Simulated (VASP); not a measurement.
# MnF2 (P4_2/mnm) in VASP: single point with PBE

Aim: the single point of MnF2 with PBE.

All numbers are computed with VASP 6.6.1; they aren't measurements. Logs are shortened: lines on timing, memory, paths and dates and some standing lists are left out, and cuts for length are marked.

### Step 1. The cell of the first run

The structure is tetragonal, space group P4_2/mnm (No. 136). Conventional cell: a = 4.873 Å, b = 4.873 Å, c = 3.310 Å, α = 90.00°, β = 90.00°, γ = 90.00°. Mn (site symmetry mmm) has 6 F at 2.10 to 2.13 Å within 2.8 Å. Within 2.8 Å of F (site symmetry m2m) lie 3 Mn at 2.10 to 2.13 Å and 1 F at 2.69 Å.

### Step 2. Single point, PBE

File INCAR:

```
SYSTEM = MnF2
PREC = Accurate
ENCUT = 520
EDIFF = 1E-7
ISMEAR = -1
SIGMA = 0.1
LREAL = .FALSE.
LASPH = .TRUE.
NELM = 80
ALGO = Normal
ISIF = 2
LWAVE = .FALSE.
LCHARG = .FALSE.
GGA = PE
NBANDS = 66
```

File KPOINTS:

```
Automatic mesh
0
G
  3 3 3
  0 0 0
```

File POSCAR:

```
MnF2
1.0
    0.0000000000      4.8734000000      3.3099000000
    4.8734000000      0.0000000000      3.3099000000
    4.8734000000      4.8734000000      0.0000000000
Mn F
4 8
Direct
    0.0000000000      0.0000000000      0.0000000000
    0.5000000000      0.5000000000      0.5000000000
    0.2500000000      0.2500000000      0.2500000000
    0.7500000000      0.7500000000      0.7500000000
    0.0000000000      0.0000000000      0.3050000000
    0.5000000000      0.5000000000      0.8050000000
    0.0550000000      0.4450000000      0.7500000000
    0.5550000000      0.9450000000      0.2500000000
    0.0000000000      0.0000000000      0.6950000000
    0.5000000000      0.5000000000      0.1950000000
    0.4450000000      0.0550000000      0.7500000000
    0.9450000000      0.5550000000      0.2500000000
```

Potentials or basis: VASP PAW PBE potentials, release 64 (Mn_pv, F).

Run with:

```console
$ cat potpaw_PBE.64/Mn_pv/POTCAR potpaw_PBE.64/F/POTCAR > POTCAR
$ mpirun -np 1 vasp_std > vasp.out
```

OUTCAR:

```text
SYSTEM = MnF2
   PREC = Accurate
   ENCUT = 520
   EDIFF = 1E-7
   ISMEAR = -1
   LREAL = .FALSE.
   LASPH = .TRUE.
   NELM = 80
   ISIF = 2
   GGA = PE

 ion  position               nearest neighbor table
   1  0.000  0.000  0.000-   5 2.10   9 2.10   8 2.13   7 2.13  11 2.13  12 2.13
   2  0.500  0.500  0.500-   6 2.10  10 2.10   8 2.13   7 2.13  11 2.13  12 2.13
   3  0.250  0.250  0.250-   8 2.10  12 2.10   5 2.13   9 2.13  10 2.13   6 2.13
   4  0.750  0.750  0.750-   7 2.10  11 2.10   5 2.13   9 2.13  10 2.13   6 2.13
   5  0.000  0.000  0.305-   1 2.10   3 2.13   4 2.13
   6  0.500  0.500  0.805-   2 2.10   3 2.13   4 2.13
   7  0.055  0.445  0.750-   4 2.10   2 2.13   1 2.13
   8  0.555  0.945  0.250-   3 2.10   2 2.13   1 2.13
   9  0.000  0.000  0.695-   1 2.10   3 2.13   4 2.13
  10  0.500  0.500  0.195-   2 2.10   3 2.13   4 2.13
  11  0.445  0.055  0.750-   4 2.10   2 2.13   1 2.13
  12  0.945  0.555  0.250-   3 2.10   2 2.13   1 2.13

  LATTYP: Found a body centered tetragonal cell.
 ALAT       =     6.8920283749
 C/A-ratio  =     0.9605009788

  Lattice vectors:

 A1 = (   0.0000000000,  -4.8734000000,  -3.3099000000)
 A2 = (   0.0000000000,   4.8734000000,  -3.3099000000)
 A3 = (   4.8734000000,   0.0000000000,   3.3099000000)

Analysis of symmetry for initial positions (statically):
=====================================================================
 Subroutine PRICEL returns following result:

  LATTYP: Found a simple tetragonal cell.
 ALAT       =     4.8734000000
 C/A-ratio  =     0.6791767554

  Lattice vectors:

 A1 = (   4.8734000000,   0.0000000000,   0.0000000000)
 A2 = (   0.0000000000,   4.8734000000,   0.0000000000)
 A3 = (   0.0000000000,   0.0000000000,   3.3099000000)

   2 primitive cells build up your supercell.

 Routine SETGRP: Setting up the symmetry group for a
 body centered tetragonal supercell.

 Subroutine GETGRP returns: Found 16 space group operations
 (whereof  8 operations were pure point group operations)
 out of a pool of 16 trial point group operations.

The static configuration has the point symmetry D_2h.
 The point group associated with its full space group is D_4h.

Analysis of symmetry for dynamics (positions and initial velocities):
[... 118 lines left out ...]
   ISIF   =      2    stress and relaxation
   ISYM   =      2    0-nonsym 1-usesym 2-fastsym
   POTIM  = 0.5000    time-step for ionic-motion
   TEBEG  =    0.0;   TEEND  =   0.0 temperature during run
   PSTRESS=    0.0 pullay stress
   NELECT =     108.0000    total number of electrons
   NUPDOWN=      -1.0000    fix difference up-down
   EMIN   =  10.00;   EMAX   =-10.00  energy-range for DOS
   EFERMI =   0.00;   METHOD = LEGACY
   ISMEAR =    -1;   SIGMA  =   0.10  broadening in eV -4-tet -1-fermi 0-gaus
   EFERMI_NEDOS =   21; number of points for ismear=-14 and -15
   IALGO  =     38    algorithm
   IMIX   =      4    mixing-type and parameters
     AMIX     =   0.40;   BMIX     =  1.00
     AMIX_MAG =   1.60;   BMIX_MAG =  1.00
  volume/ion in A,a.u.               =      13.10        88.41
  Fermi-wavevector in a.u.,A,eV,Ry     =   1.444485  2.729681 28.389065  2.086537
  Thomas-Fermi vector in A             =   2.562775
   LORBIT       =      0    0 simple, 1 ext, 2 COOP (PROOUT), +10 PAW based schemes
   GGA     = PE    functional components
   LHFCALC =     F    Hartree Fock is set to
   AEXX    =    0.0000 exact exchange contribution
   IVDW    =     0    specifies the selected vdW correction
   LEPSILON=     F    determine dielectric tensor
   LRPA    =     F    only Hartree local field effects (RPA)
 non-spin polarized calculation
  energy-cutoff  :      520.00
  volume of cell :      157.22
 maximum number of plane-waves:      4253
 NGX is ok and might be reduce to    48

 number of electron     108.0000049 magnetization

 Free energy of the ion-electron system (eV)
  ---------------------------------------------------
  ext. energy  EPLUGINS =         0.00000000
  ---------------------------------------------------
  free energy    TOTEN  =       -67.38451786 eV

  energy without entropy =      -66.53317094  energy(sigma->0) =      -66.95884440

 E-fermi :   3.2266     XC(G=0):  -9.8515

 val. band max:        3.2220790441   @ k =  -0.3333   0.0000   0.3333
 cond. band min:       3.2319037435   @ k =  -0.3333   0.3333   0.0000
 fundamental gap:      0.0098246994
 Fermi energy:         3.2266156795

 k-point     1 :       0.0000    0.0000    0.0000
  band No.  band energies     occupation
      1     -44.8050      2.00000
      2     -44.8050      2.00000
      3     -44.8034      2.00000
      4     -44.8034      2.00000
      5     -44.7797      2.00000
      6     -44.7797      2.00000
[... 403 lines left out ...]
     65       7.8990      0.00000
     66       7.9060      0.00000

------------------------ aborting loop because EDIFF is reached ----------------------------------------

  FORCE on cell =-STRESS in cart. coord.  units (eV):
  Direction    XX          YY          ZZ          XY          YZ          ZX
  --------------------------------------------------------------------------------------
  -------------------------------------------------------------------------------------
  Total      -13.3575536    -13.3575536    -18.1409890     -0.0000000      0.0000000      0.0000000
  in kB     -136.1220628   -136.1220628   -184.8683462     -0.0000000      0.0000000      0.0000000
  external PRESSURE =    -152.3708240 kB  Pullay stress =       0.0000000 kB

 VOLUME and BASIS-vectors are now :
 -----------------------------------------------------------------------------
  energy-cutoff  :      520.00
  volume of cell :      157.22
      direct lattice vectors                 reciprocal lattice vectors
     0.000000000  4.873400000  3.309900000    -0.102597776  0.102597776  0.151061966
     4.873400000  0.000000000  3.309900000     0.102597776 -0.102597776  0.151061966
     4.873400000  4.873400000  0.000000000     0.102597776  0.102597776 -0.151061966

 POSITION                                       TOTAL-FORCE (eV/Angst)
 -----------------------------------------------------------------------------------
      0.00000      0.00000      0.00000         0.000000      0.000000     -0.000000
      4.87340      4.87340      3.30990         0.000000      0.000000     -0.000000
      2.43670      2.43670      1.65495         0.000000      0.000000     -0.000000
      7.31010      7.31010      4.96485         0.000000      0.000000     -0.000000
      1.48639      1.48639      0.00000         0.032955      0.032955      0.000000
      6.35979      6.35979      3.30990         0.032955      0.032955      0.000000
      5.82371      3.92309      1.65495        -0.032955      0.032955     -0.000000
      5.82371      3.92309      4.96485        -0.032955      0.032955     -0.000000
      3.38701      3.38701      0.00000        -0.032955     -0.032955     -0.000000
      3.38701      3.38701      3.30990        -0.032955     -0.032955      0.000000
      3.92309      5.82371      1.65495         0.032955     -0.032955     -0.000000
      3.92309      5.82371      4.96485         0.032955     -0.032955     -0.000000
 -----------------------------------------------------------------------------------
    total drift:                                0.000000     -0.000000      0.000000

  FREE ENERGIE OF THE ION-ELECTRON SYSTEM (eV)
  ---------------------------------------------------
  free  energy   TOTEN  =       -67.3845178622 eV

  energy  without entropy=      -66.5331709441  energy(sigma->0) =      -66.95884440
```

OSZICAR:

```text
N       E                     dE             d eps       ncg     rms          rms(c)
DAV:   1     0.151731026203E+04    0.15173E+04   -0.60555E+04   824   0.187E+03
DAV:   2     0.109874807969E+03   -0.14074E+04   -0.13118E+04   850   0.553E+02
DAV:   3    -0.687908909546E+02   -0.17867E+03   -0.17264E+03   864   0.202E+02
DAV:   4    -0.756858759400E+02   -0.68950E+01   -0.67061E+01   886   0.380E+01
DAV:   5    -0.758174579972E+02   -0.13158E+00   -0.13059E+00   882   0.566E+00    0.250E+01
DAV:   6    -0.682447270057E+02    0.75727E+01   -0.71905E+01   980   0.445E+01    0.174E+01
DAV:   7    -0.671122031246E+02    0.11325E+01   -0.86453E+00   956   0.218E+01    0.102E+01
DAV:   8    -0.674032116085E+02   -0.29101E+00   -0.64368E-01   814   0.461E+00    0.215E+00
DAV:   9    -0.673858608277E+02    0.17351E-01   -0.81896E-02   930   0.137E+00    0.853E-01
DAV:  10    -0.673840162403E+02    0.18446E-02   -0.53794E-03   836   0.440E-01    0.398E-01
DAV:  11    -0.673843917002E+02   -0.37546E-03   -0.25940E-03   824   0.277E-01    0.149E-01
DAV:  12    -0.673845021907E+02   -0.11049E-03   -0.51509E-04   808   0.146E-01    0.347E-02
DAV:  13    -0.673845155551E+02   -0.13364E-04   -0.27044E-05   822   0.272E-02    0.275E-02
DAV:  14    -0.673845170713E+02   -0.15162E-05   -0.16707E-05   844   0.193E-02    0.555E-03
DAV:  15    -0.673845177049E+02   -0.63364E-06   -0.28069E-06   828   0.739E-03    0.296E-03
DAV:  16    -0.673845179024E+02   -0.19744E-06   -0.35972E-07   612   0.329E-03    0.135E-03
DAV:  17    -0.673845178622E+02    0.40198E-07   -0.16997E-08   420   0.745E-04
   1 F= -.67384518E+02 E0= -.66958844E+02  d E =-.851347E+00
```

Run time: 1.9 min. Hardware: 1 thread of Oxide Virtual Turin-like, shared host; peak memory 0.31 GiB.

What came out:

```
Free energy            : -67.3845 eV
Pressure               : -15.2 GPa
Largest force          : 0.047 eV/Å
Band gap on the k mesh : zero (bands 54 and 55 overlap by 0.09 eV)
```

Forces in eV/Å, atoms in the order of the input:
```
Mn   0.000  0.000  0.000
Mn   0.000  0.000  0.000
Mn   0.000  0.000  0.000
Mn   0.000  0.000  0.000
F    0.033  0.033  0.000
F    0.033  0.033  0.000
F   -0.033  0.033  0.000
F   -0.033  0.033  0.000
F   -0.033 -0.033  0.000
F   -0.033 -0.033  0.000
F    0.033 -0.033  0.000
F    0.033 -0.033  0.000
```

Stress tensor (GPa, compression positive):
```
-13.61   0.00   0.00
  0.00 -13.61   0.00
  0.00   0.00 -18.49
```

Levels at points of the mesh, in eV from the Fermi level:
```
           k point  band 52  band 53  band 54  band 55  band 56  band 57  band 58  band 59
(0.00, 0.00, 0.00)    -0.19    -0.19    -0.11    -0.11     0.20     0.24     0.62     0.62
```

Caveat: the k points lie up to 0.44 Å⁻¹ apart; the run has no spin polarisation; semilocal functionals often make such compounds metallic where correlation or magnetic order opens a gap, which also shifts bond lengths. With open d or f shells a metallic result of PBE can be an artefact of self-interaction; +U or a hybrid may open a gap.
